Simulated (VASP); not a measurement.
WS2, a slab with vacuum:

```xyz
6
Lattice="3.1832 0.0000 0.0000 -1.5916 2.7567 0.0000 0.0000 0.0000 23.6688" Properties=species:S:1:pos:R:3 pbc="T T T"
W     0.0000    1.8378   15.0845
W     1.5916    0.9189    8.5842
S     0.0000    1.8378    7.0253
S     1.5916    0.9189   13.5253
S     0.0000    1.8378   10.1434
S     1.5916    0.9189   16.6435
```

Base run:

- Program: VASP 6.6.1
- Functional: PBEsol
- Potentials or basis: VASP PAW PBE potentials, release 64 (W_sv, S)
- Cutoff: 500 eV
- k mesh: 8 × 8 × 1
- Occupations: fermi-dirac, width 0.1 eV
- Spin: no spin polarisation

Its results: band gap on the k mesh 1.71 eV (least direct gap 2.22 eV); largest force 0.093 eV/Å.

Q: The run is repeated on the same cell with these changes: k mesh from 8 × 8 × 1 to 3 × 3 × 1. What comes out?

A: Band gap on the k mesh 1.51 eV (least direct gap 1.73 eV); largest force 0.283 eV/Å.

Caveats: some runs use coarse meshes; there is no dipole correction, which matters where the two faces differ; the PAW data sets were made with another functional, which shifts forces and pressure a little; spin-orbit coupling is left out, which moves the levels of the heavy elements.

A k mesh can miss the band edges.

Time and hardware: of two timed runs behind this (PBEsol single point; inputs of 6 atoms), the shorter took 46 s of wall time and the longer 1.7 min, on one MPI rank of Intel Xeon (Emerald Rapids) or Intel Xeon 8481C. Launch command: `mpirun -np 1 vasp_std > vasp.out`. The hosts were shared with other jobs, which can slow a run.
